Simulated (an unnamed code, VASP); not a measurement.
**Two plane-wave programs on WSO**

```
CELL_PARAMETERS angstrom
2.99207 0.00000 0.00000
-1.49603 2.59121 0.00000
0.00000 0.00000 30.21242
ATOMIC_POSITIONS crystal
W 0.33333 0.66667 0.30307
O 0.66667 0.33333 0.34127
S 0.66667 0.33333 0.24934
```

Alike in both runs: task single point; functional r2SCAN; k mesh 12 × 12 × 1; no spin polarisation.

|  | VASP | unnamed code |
| --- | --- | --- |
| version | VASP 6.6.1 | unnamed code |
| potentials or method | VASP PAW PBE potentials, release 64 (W_sv, O_h, S) | plane waves, PAW |
| plane-wave cutoff (eV) | 1100 | 500 |
| occupations | gaussian, width 0.01 eV | fixed |
| valence electrons in the cell | 26 | 26 |

The unnamed code gave:

| Property | Result |
| --- | --- |
| gap on the k mesh at the Fermi level (eV) | 1.66 |
| rms of the force components (eV/Å) | 0.001 |

Q: Estimate VASP's values.

A: gap on the k mesh at the Fermi level (eV): 1.66; rms of the force components (eV/Å): 0.088.

VASP's potentials were made for PBE, not for r2SCAN. Atom by atom the forces differ by 0.089 eV/Å (rms over components).

Spin-orbit coupling is off throughout.

How long it took:

- unnamed code: 8.1 s of wall time on 4 threads of an Arm Neoverse V1, started by `dft run input.yaml --threads 4 --pin off --max-ram 5529MiB --backend cpu --events-out ev --progress --plain --runs-dir out`.

Each run was timed once on a shared host, so it is rough. A run may also have computed things that aren't shown. The unnamed code was a development build.
